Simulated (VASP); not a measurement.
## B2P: relaxation of cell and atoms with PBE

Crystal: B2P.

```
CELL_PARAMETERS angstrom
-2.15890 2.15890 2.91505
2.15890 -2.15890 2.91505
2.15890 2.15890 -2.91505
ATOMIC_POSITIONS crystal
B 0.64173 0.14173 0.78347
B 0.14173 0.35827 0.50000
B 0.35827 0.85827 0.21653
B 0.85827 0.64173 0.50000
P 0.25000 0.25000 0.00000
P 0.75000 0.75000 0.00000
```

```
Program                : VASP 6.6.1
Task                   : relaxation of cell and atoms
Functional             : PBE
Potentials or basis    : VASP PAW PBE potentials, release 64 (B, P)
Cutoff                 : 600 eV
k mesh                 : 12 × 12 × 12
Occupations            : gaussian, width 0.1 eV
Spin                   : no spin polarisation
Dipole correction      : no
Further INCAR settings : ALGO = Normal; EDIFF = 1e-06; IBRION = 2; EDIFFG = -0.01; NSW = 100; ISIF = 3
```

- Energy gained by relaxing: 0.1 meV/atom
- Ionic steps: 4
- Pressure after relaxing: 0.1 GPa
- Band gap on the k mesh: zero (bands 11 and 12 overlap by 4.32 eV)

Stress tensor (GPa, compression positive):
```
 0.12  0.00  0.00
 0.00  0.12  0.00
 0.00  0.00 -0.04
```

The path:
| step | energy change (eV) | largest force (eV/Å) | pressure (GPa) | volume (Å³) |
| --- | --- | --- | --- | --- |
| 1 | 0.0000 | 0.0648 | -0.18 | 54.35 |
| 2 | -0.0005 | 0.0057 | 0.27 | 54.26 |
| 3 | -0.0005 | 0.0080 | 0.25 | 54.27 |
| 4 | -0.0006 | 0.0007 | 0.07 | 54.35 |

Final structure:
```
B P
1.0
    -2.16005    2.16005    2.91223
     2.16005   -2.16005    2.91223
     2.16005    2.16005   -2.91223
B P
4 2
Cartesian
  0.6091 2.7692 0.0000
  1.5509 0.6091 0.0000
  1.5509 -0.6091 2.9122
  0.6091 1.5509 2.9122
  0.0000 0.0000 1.4561
  0.0000 0.0000 4.3683
```

Levels at points of the mesh, in eV from the Fermi level:
```csv
k point,band 7,band 8,band 9,band 10,band 11,band 12,band 13,band 14,band 15
"(0.00, 0.00, 0.00)",-5.39,-5.39,-3.32,-3.28,-3.24,-3.24,-2.08,-1.12,2.17
"(0.50, 0.00, 0.00)",-6.07,-6.07,-1.42,-1.42,0.34,0.34,1.88,1.88,4.81
"(0.50, 0.50, 0.00)",-1.83,-1.01,-0.52,0.63,1.00,1.87,2.02,2.19,2.67
"(0.50, 0.50, 0.50)",-1.27,0.09,0.09,0.13,0.13,1.15,1.54,2.37,3.94
```

Wall time 3.9 min on 1 thread of Intel(R) Xeon(R) Platinum 8259CL CPU @ 2.50GHz (Skylake/Cascade Lake) (shared host), peak memory 0.3 GiB.
